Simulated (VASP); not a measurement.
# ZrMo59S119 (a cell with a defect) in VASP: further runs

The runs below take ZrMo59S119 (a cell with a defect) through single point, with PBE.

Program: VASP 6.6.1. These are calculated values, not measurements. Logs are shortened: lines on timing, memory, paths and dates and some standing lists are left out, and cuts for length are marked.

### Step 1. The cell of the first run

The cell holds a defect, 179 atoms: a = 15.612 Å, b = 16.224 Å, c = 12.083 Å, α = 90.00°, β = 90.00°, γ = 90.00°.

### Step 2. Single point, PBE

Contents of INCAR:

```
SYSTEM = ZrMo59S119
  ALGO = Normal
  EDIFF = 1E-6
  ENCUT = 400
  GGA = PE
  GGA_COMPAT = .FALSE.
  ISIF = 2
  ISMEAR = -1
  LASPH = .TRUE.
  LCHARG = .FALSE.
  LREAL = Auto
  LUSENCCL = .FALSE.
  LWAVE = .FALSE.
  NBANDS = 871
  NELM = 120
  PREC = Accurate
  SIGMA = 0.01
```

Contents of KPOINTS:

```
k-points
0
G
  1 1 1
  0 0 0
```

Contents of POSCAR:

```
ZrMo59S119
1.0
   15.6116446600      0.0000001400      0.0000000000
   -0.0000001500     16.2240970400      0.0000000000
    0.0000000000      0.0000000000     12.0827026900
Mo S Zr
59 119 1
Direct
    0.0000491394      0.2224722602      0.2513143633
    0.0999757582      0.0560509850      0.2508984767
   -0.0001518521      0.1112958961      0.7503156708
    0.0998772661      0.2779387011      0.7502233836
    0.0008637144      0.5562440409      0.2510539098
    0.1001833015      0.3894484864      0.2512713109
[... 171 lines left out ...]
    0.9001574884      0.9448754644      0.1203584630
    0.5954055735      0.5579160912      0.2508132572
```

Potentials or basis: VASP PAW PBE potentials, release 64 (Mo_sv, S, Zr_sv).

Run with:

```console
> cat potpaw_PBE.64/Mo_sv/POTCAR potpaw_PBE.64/S/POTCAR potpaw_PBE.64/Zr_sv/POTCAR > POTCAR
> mpirun -np 1 vasp_gam > vasp.out
```

OUTCAR:

```text
SYSTEM = ZrMo59S119
   EDIFF = 1E-6
   ENCUT = 400
   GGA = PE
   ISIF = 2
   ISMEAR = -1
   LASPH = .TRUE.
   LREAL = Auto
   NELM = 120
   PREC = Accurate

 ion  position               nearest neighbor table
   1  0.000  0.222  0.251-  62 2.39  66 2.39 162 2.39 158 2.39  67 2.39  63 2.39   2 3.12  48 3.12
                            53 3.12  13 3.13  49 3.13   6 3.13
   2  0.100  0.056  0.251-  62 2.39  90 2.39  66 2.39  83 2.39  79 2.39  86 2.39  14 3.12   1 3.12
                            49 3.12   9 3.12  21 3.12  13 3.13
   3  1.000  0.111  0.750-  60 2.39 156 2.39  65 2.39  61 2.39 160 2.39  64 2.39   4 3.12  15 3.12
                            50 3.12  12 3.12  51 3.12  59 3.12
   4  0.100  0.278  0.750-  60 2.39  88 2.39  84 2.39  73 2.39  69 2.39  64 2.39   7 3.12  15 3.12
                             3 3.12  19 3.12  16 3.12  51 3.12
   5  0.001  0.556  0.251-  75 2.39 170 2.39 166 2.39  71 2.39  70 2.39  74 2.39  52 3.11  17 3.11
                            10 3.11   6 3.12  57 3.13  53 3.14
   6  0.100  0.389  0.251-  98 2.39  70 2.39  74 2.39  67 2.39  63 2.39  94 2.39   5 3.12  13 3.12
                            17 3.13   1 3.13  53 3.13  18 3.13
   7  1.000  0.445  0.750-  72 2.39 164 2.39  69 2.39  73 2.39  68 2.39 168 2.39   8 3.12  51 3.12
                             4 3.12  55 3.12  19 3.12  54 3.12
   8  0.100  0.611  0.750-  68 2.39  96 2.39  81 2.39  77 2.39  72 2.39  92 2.39   7 3.12  19 3.12
                            23 3.12  55 3.12  11 3.12  20 3.12
   9  0.000  0.889  0.250-  79 2.39  83 2.39  78 2.39 178 2.39  82 2.39 174 2.39  49 3.11  21 3.11
                            57 3.12  10 3.12  56 3.12   2 3.12
  10  0.100  0.723  0.250- 102 2.39 106 2.39  82 2.39  78 2.39  75 2.39  71 2.39  57 3.11   5 3.11
                            21 3.12   9 3.12  17 3.12  22 3.12
  11  1.000  0.778  0.750-  81 2.39  76 2.39  80 2.39  77 2.39 176 2.39 172 2.39  55 3.12  58 3.12
                            23 3.12  59 3.12  12 3.12   8 3.12
  12  0.100  0.945  0.750- 104 2.39  61 2.39  76 2.39  80 2.39 100 2.39  65 2.39   3 3.12  59 3.12
                            24 3.12  23 3.12  15 3.12  11 3.12
  13  0.200  0.223  0.251-  91 2.39  63 2.39  67 2.39  90 2.39  86 2.39  87 2.40  25 3.11   6 3.12
                             2 3.13   1 3.13  14 3.13  18 3.13
  14  0.300  0.055  0.251- 107 2.39 110 2.39 114 2.39  86 2.39  90 2.39 103 2.39  21 3.11  25 3.11
                             2 3.12  33 3.12  26 3.12  13 3.13
  15  0.200  0.111  0.750-  89 2.39  61 2.39  84 2.39  85 2.39  65 2.39  88 2.39  27 3.12   4 3.12
                             3 3.12  12 3.12  24 3.12  16 3.12
  16  0.300  0.278  0.750-  84 2.39 108 2.39 112 2.39  97 2.39  88 2.39  93 2.39  19 3.12  27 3.12
                            28 3.12   4 3.12  15 3.12  31 3.12
  17  0.200  0.556  0.250-  71 2.39  98 2.39  75 2.39  94 2.39  99 2.40  95 2.42  29 3.11  22 3.11
                             5 3.11  10 3.12  18 3.12   6 3.13
  18  0.301  0.390  0.250-  98 2.39 121 2.39  94 2.39  91 2.39  87 2.39 118 2.42  30 3.10  17 3.12
                             6 3.13  13 3.13  25 3.14  29 3.15
  19  0.200  0.445  0.750-  96 2.39  69 2.39  97 2.39  93 2.39  92 2.39  73 2.39  16 3.12   8 3.12
                             4 3.12  20 3.12  31 3.12   7 3.12
  20  0.300  0.611  0.749- 119 2.39  92 2.39 105 2.39 101 2.39  96 2.39 116 2.40  32 3.12  35 3.12
                            31 3.12  19 3.12  23 3.12   8 3.12
  21  0.200  0.889  0.250- 102 2.39 107 2.39  79 2.39 103 2.39  83 2.39 106 2.39  14 3.11   9 3.11
                            33 3.11  10 3.12   2 3.12  22 3.13
[... 193 lines left out ...]
 177  0.801  0.779  0.120-  45 2.39  56 2.39  57 2.39
 178  0.900  0.945  0.120-  49 2.39   9 2.39  56 2.39
 179  0.595  0.558  0.251- 122 2.48 146 2.49 145 2.49 142 2.49 141 2.49  29 3.07  34 3.07  45 3.14
                            30 3.14  52 3.22  41 3.22

  LATTYP: Found a simple orthorhombic cell.
 ALAT       =    12.0827026900
 B/A-ratio  =     1.2920656132
 C/A-ratio  =     1.3427539729

  Lattice vectors:

 A1 = (   0.0000000000,   0.0000000000,  12.0827026900)
 A2 = (  15.6116446600,   0.0000001400,   0.0000000000)
 A3 = (  -0.0000001500,  16.2240970400,   0.0000000000)

Analysis of symmetry for initial positions (statically):
=====================================================================
 Subroutine PRICEL returns:
 Original cell was already a primitive cell.

 Routine SETGRP: Setting up the symmetry group for a
 simple orthorhombic supercell.

 Subroutine GETGRP returns: Found  1 space group operations
 (whereof  1 operations were pure point group operations)
 out of a pool of  8 trial point group operations.

The static configuration has the point symmetry C_1 .

Analysis of symmetry for dynamics (positions and initial velocities):
=====================================================================
 Subroutine PRICEL returns:
 Original cell was already a primitive cell.

 Routine SETGRP: Setting up the symmetry group for a
 simple orthorhombic supercell.

 Subroutine GETGRP returns: Found  1 space group operations
 (whereof  1 operations were pure point group operations)
 out of a pool of  8 trial point group operations.

The dynamic configuration has the point symmetry C_1 .

 Subroutine INISYM returns: Found  1 space group operations
 (whereof  1 operations are pure point group operations),
 and found     1 'primitive' translations

----------------------------------------------------------------------------------------

                                     Primitive cell

  volume of cell :    3060.3654

  direct lattice vectors                    reciprocal lattice vectors
    15.611644660  0.000000140  0.000000000     0.064054750  0.000000001 -0.000000000
    -0.000000150 16.224097040  0.000000000    -0.000000001  0.061636712  0.000000000
     0.000000000  0.000000000 12.082702690     0.000000000 -0.000000000  0.082762940

  length of vectors
    15.611644660 16.224097040 12.082702690     0.064054750  0.061636712  0.082762940

  position of ions in fractional coordinates (direct lattice)
     0.000049139  0.222472260  0.251314363
     0.099975758  0.056050985  0.250898477
     0.999848148  0.111295896  0.750315671
     0.099877266  0.277938701  0.750223384
     0.000863714  0.556244041  0.251053910
     0.100183302  0.389448486  0.251271311
[... 103 lines left out ...]
     0.399721699  0.110438111  0.380932272
     0.499261989  0.277199638  0.380018997
   k-points           NKPTS =      1   k-points in BZ     NKDIM =      1   number of bands    NBANDS=    871
   number of dos      NEDOS =    301   number of ions     NIONS =    179
   total plane-waves  NPLWV = 933120
   dimension x,y,z NGX =   108 NGY =  108 NGZ =   80
   dimension x,y,z NGXF=   216 NGYF=  216 NGZF=  160
   ions per type =              59 119   1
   NGX,Y,Z   is equivalent  to a cutoff of  11.50, 11.07, 11.01 a.u.
   NGXF,Y,Z  is equivalent  to a cutoff of  23.00, 22.13, 22.01 a.u.
 SYSTEM =  ZrMo59S119
   PREC   = accura    normal or accurate (medium, high low for compatibility)
   ISTART =      0    job   : 0-new  1-cont  2-samecut
   ICHARG =      2    charge: 1-file 2-atom 10-const
   ISPIN  =      1    spin polarized calculation?
   LNONCOLLINEAR =      F non collinear calculations
   LSORBIT =      F    spin-orbit coupling
   LASPH  =      T    aspherical Exc in radial PAW
   ENCUT  =  400.0 eV  29.40 Ry    5.42 a.u.  25.46 26.46 19.70*2*pi/ulx,y,z
   NELM   =    120;   NELMIN=  2; NELMDL= -5     # of ELM steps
   EDIFF  = 0.1E-05   stopping-criterion for ELM
   LREAL  =      T    real-space projection
   EDIFFG = 0.1E-04   stopping-criterion for IOM
   NSW    =      0    number of steps for IOM
[... 5 lines left out ...]
   TEBEG  =    0.0;   TEEND  =   0.0 temperature during run
   PSTRESS=    0.0 pullay stress
   NELECT =    1552.0000    total number of electrons
   NUPDOWN=      -1.0000    fix difference up-down
   EMIN   =  10.00;   EMAX   =-10.00  energy-range for DOS
   EFERMI =   0.00;   METHOD = LEGACY
   ISMEAR =    -1;   SIGMA  =   0.01  broadening in eV -4-tet -1-fermi 0-gaus
   EFERMI_NEDOS =   21; number of points for ismear=-14 and -15
   IALGO  =     38    algorithm
   IMIX   =      4    mixing-type and parameters
     AMIX     =   0.40;   BMIX     =  1.00
     AMIX_MAG =   1.60;   BMIX_MAG =  1.00
  volume/ion in A,a.u.               =      17.10       115.38
  Fermi-wavevector in a.u.,A,eV,Ry     =   1.305512  2.467061 23.189259  1.704362
  Thomas-Fermi vector in A             =   2.436376
   LORBIT       =      0    0 simple, 1 ext, 2 COOP (PROOUT), +10 PAW based schemes
   GGA     = PE    functional components
   LHFCALC =     F    Hartree Fock is set to
   AEXX    =    0.0000 exact exchange contribution
   IVDW    =     0    specifies the selected vdW correction
   LEPSILON=     F    determine dielectric tensor
   LRPA    =     F    only Hartree local field effects (RPA)
 non-spin polarized calculation
  energy-cutoff  :      400.00
  volume of cell :     3060.37
 maximum number of plane-waves:     27791
 NGX is ok and might be reduce to   108
   NGX = 51   NGY = 53   NGZ = 39

 number of electron    1552.0000374 magnetization

 Free energy of the ion-electron system (eV)
  ---------------------------------------------------
  ext. energy  EPLUGINS =         0.00000000
  ---------------------------------------------------
  free energy    TOTEN  =     -1295.05321127 eV

  energy without entropy =    -1295.05321109  energy(sigma->0) =    -1295.05321118

 E-fermi :   7.9709     XC(G=0): -11.0790

 val. band max:        7.8202831476   @ k =   0.0000   0.0000   0.0000
 cond. band min:       8.1214834452   @ k =   0.0000   0.0000   0.0000
 fundamental gap:      0.3012002976
 Fermi energy:         7.9708825153

 k-point     1 :       0.0000    0.0000    0.0000
  band No.  band energies     occupation
      1     -53.4951      2.00000
      2     -53.4821      2.00000
      3     -53.4815      2.00000
      4     -53.4811      2.00000
      5     -53.4785      2.00000
      6     -53.4694      2.00000
[... 780 lines left out ...]
    787       9.1920      0.00000
    788       9.2301      0.00000
 [bands above 788 left out]

------------------------ aborting loop because EDIFF is reached ----------------------------------------

  FORCE on cell =-STRESS in cart. coord.  units (eV):
  Direction    XX          YY          ZZ          XY          YZ          ZX
  --------------------------------------------------------------------------------------
  -------------------------------------------------------------------------------------
  Total      131.9155876    131.6871307     84.2330001     -0.6860919     -0.0804211      0.0900336
  in kB       69.0610881     68.9414852     44.0980686     -0.3591862     -0.0421025      0.0471348
  external PRESSURE =      60.7002140 kB  Pullay stress =       0.0000000 kB

 VOLUME and BASIS-vectors are now :
 -----------------------------------------------------------------------------
  energy-cutoff  :      400.00
  volume of cell :     3060.37
      direct lattice vectors                 reciprocal lattice vectors
    15.611644660  0.000000140  0.000000000     0.064054750  0.000000001 -0.000000000
    -0.000000150 16.224097040  0.000000000    -0.000000001  0.061636712  0.000000000
     0.000000000  0.000000000 12.082702690     0.000000000 -0.000000000  0.082762940

 POSITION                                       TOTAL-FORCE (eV/Angst)
 -----------------------------------------------------------------------------------
      0.00077      3.60941      3.03656         0.000645     -0.000241     -0.000655
      1.56079      0.90938      3.03153         0.002257     -0.001750     -0.000287
     15.60927      1.80568      9.06584        -0.000004      0.000404     -0.000280
      1.55925      4.50930      9.06473        -0.001206      0.000308     -0.000141
      0.01348      9.02456      3.03341         0.002741      0.001844      0.000032
      1.56403      6.31845      3.03604         0.001531     -0.000135      0.000479
[... 171 lines left out ...]
     14.05294     15.32975      1.45426        -0.000029      0.000521      0.012664
      9.29526      9.05168      3.03050        -0.002202     -0.000246     -0.006776
 -----------------------------------------------------------------------------------
    total drift:                                0.008990     -0.009458     -0.003585

  FREE ENERGIE OF THE ION-ELECTRON SYSTEM (eV)
  ---------------------------------------------------
  free  energy   TOTEN  =     -1295.0532112742 eV

  energy  without entropy=    -1295.0532110891  energy(sigma->0) =    -1295.05321118
```

Wall time 4.2 min (1 × NVIDIA H100 80GB with 1 thread of AMD EPYC 7R13 (Zen 3), shared host); peak memory 2.4 GiB.

What came out:

```yaml
Free_energy: -1295.0532 eV
Pressure: 6.1 GPa
Largest_force: 0.017 eV/Å
```

Stress tensor (GPa, compression positive):
```
 6.91 -0.04  0.00
-0.04  6.89  0.00
 0.00  0.00  4.41
```

Levels at points of the mesh, in eV from the Fermi level:
| k point | band 774 | band 775 | band 776 | band 777 | band 778 | band 779 |
| --- | --- | --- | --- | --- | --- | --- |
| (0.00, 0.00, 0.00) | -0.34 | -0.31 | -0.15 | 0.15 | 0.94 | 0.96 |

Caveat: the k points lie up to 0.52 Å⁻¹ apart.

### Step 3. Single point, PBE

Contents of INCAR:

```
  ALGO = Normal
  EDIFF = 1E-6
  ENCUT = 400
  GGA = PE
  GGA_COMPAT = F
  ISIF = 2
  ISMEAR = -1
  LASPH = T
  LCHARG = F
  LREAL = Auto
  LUSENCCL = F
  LWAVE = F
  NBANDS = 871
  NELM = 120
  PREC = Accurate
  SIGMA = 0.01
```

Contents of KPOINTS:

```
k-points
0
Gamma
  1 1 1
```

Contents of POSCAR:

```
ZrMo59S119
1.0
   15.6116446600      0.0000001400      0.0000000000
   -0.0000001500     16.2240970400      0.0000000000
    0.0000000000      0.0000000000     12.0827026900
Mo S Zr
59 119 1
Direct
    0.0002247221      0.2223500838      0.2481487832
    0.1001629867      0.0559163100      0.2485709113
   -0.0000102672      0.1111750454      0.7491800266
    0.1000232588      0.2778164241      0.7492701073
    0.0010354981      0.5561238276      0.2484063493
    0.1003530915      0.3893254546      0.2481928026
[... 171 lines left out ...]
    0.9003627308      0.9442505722      0.1187527277
    0.5956095239      0.5577598366      0.2485901858
```

Potentials or basis: VASP PAW PBE potentials, release 64 (Mo_sv, S, Zr_sv).

Run with:

```console
> cat potpaw_PBE.64/Mo_sv/POTCAR potpaw_PBE.64/S/POTCAR potpaw_PBE.64/Zr_sv/POTCAR > POTCAR
> mpirun -np 1 vasp_gam > vasp.out
```

Run time: 4.1 min. Hardware: 1 × NVIDIA H100 80GB with 1 thread of AMD EPYC 7R13 (Zen 3), shared host; peak memory 2.4 GiB.

The run converged. Its results:

| Item | Value |
| --- | --- |
| Free energy | -1295.0532 eV |
| Pressure | 6.1 GPa |
| Largest force | 0.018 eV/Å |

Stress tensor (GPa, compression positive):
```
 6.91 -0.04  0.00
-0.04  6.89  0.00
 0.00  0.00  4.41
```

Levels at points of the mesh, in eV from the Fermi level:
```tsv
k point	band 774	band 775	band 776	band 777	band 778	band 779
(0.00, 0.00, 0.00)	-0.34	-0.31	-0.15	0.15	0.94	0.96
```

Caveat: the k points lie up to 0.52 Å⁻¹ apart.

[end of part 1 of 2]
